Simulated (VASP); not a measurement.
## GaSb: single point with PBE+D3(BJ)

The system is GaSb, a slab with vacuum.

```
Ga Sb
1.0
     4.10600    0.00000    0.00000
    -2.05300    3.55590    0.00000
     0.00000    0.00000   28.00000
Ga Sb
1 1
Direct
  0.33333 0.66667 0.50270
  0.66667 0.33333 0.49730
```

```
Program                : VASP 6.6.1
Task                   : single point
Functional             : PBE
Dispersion             : D3(BJ)
Potentials or basis    : VASP PAW PBE potentials, release 64 (Ga_d, Sb)
Cutoff                 : 400 eV
k mesh                 : 9 × 9 × 1
Occupations            : gaussian, width 0.01 eV
Spin                   : no spin polarisation
Dipole correction      : yes
Further INCAR settings : ALGO = Normal; EDIFF = 1e-06; NBANDS = 16; NELMDL = -8
```

- Largest force: 0.431 eV/Å
- Band gap on the k mesh: 1.26 eV (least direct gap 1.51 eV)
- Dispersion energy per atom: -0.162 eV
- Ionisation potential of the upper face: 4.78 eV

Forces on the atoms (eV/Å):
```
Ga   0.000  0.000  0.431
Sb   0.000  0.000 -0.431
```

Levels at points of the mesh, in eV from the valence-band top:
| k point | band 6 | band 7 | band 8 | band 9 | band 10 | band 11 | band 12 | band 13 |
| --- | --- | --- | --- | --- | --- | --- | --- | --- |
| (0.00, 0.00, 0.00) | -11.25 | -2.54 | -0.53 | -0.53 | 1.26 | 3.52 | 4.20 | 4.20 |

It took 120 s on 1 thread of Intel Xeon 8481C, with other jobs on the host, peak memory 0.39 GiB.

Caveat: spin-orbit coupling is left out, which moves the levels of the heavy elements.
